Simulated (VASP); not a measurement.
Runs of VASP 6.6.1 on SiO2. The structure is that of space group P4_2/mnm (No. 136), or close to it. The cells are those of the table. 

```tsv
cell	gap on the mesh (eV)	pressure (GPa)	largest force (eV/Å)
a = 4.061, b = 4.061, c = 2.697 Å, 6 atoms	(c)	10.9	0.37
a = 3.958, b = 3.958, c = 2.933 Å, 6 atoms	4.85	-1.1	0.64
a = 4.211, b = 4.211, c = 2.508 Å, 6 atoms	6.60	17.2	0.08
a = 4.056, b = 4.056, c = 2.794 Å, 6 atoms	(a)	-1.5	0.37
a = 4.148, b = 4.148, c = 2.755 Å, 6 atoms	5.13	(b)	0.05
```

Alike in all rows: task single point; level LDA; potentials or basis VASP PAW LDA potentials, release 64 (Si, O_h); no spin polarisation; k mesh 6 × 6 × 10; cutoff (eV) 1340; smearing gaussian 0.05 eV.

Problem. Estimate the missing entries.

Solution. (a) 5.49; (b) -10.7; (c) 6.04.

Caveats: the stress differs along the axes, from 1 to 16 GPa (at least some runs); the stress differs along the axes, from -40 to 18 GPa (at least some runs); the stress differs along the axes, from 2 to 47 GPa (at least some runs); the stress differs along the axes, from -23 to 9 GPa (at least some runs); the stress differs along the axes, from -22 to -5 GPa (at least some runs).

A k mesh can miss the band edges.

Time and hardware: 5 timed runs behind this (LDA single point; inputs of 6 atoms) needed 95 s to 3.8 min of wall time each (median 2.7 min), on one MPI rank of various AMD EPYC and Intel Xeon processors. Launch command: `mpirun -np 1 vasp_std > vasp.out`. The hosts were shared with other jobs, which can slow a run.
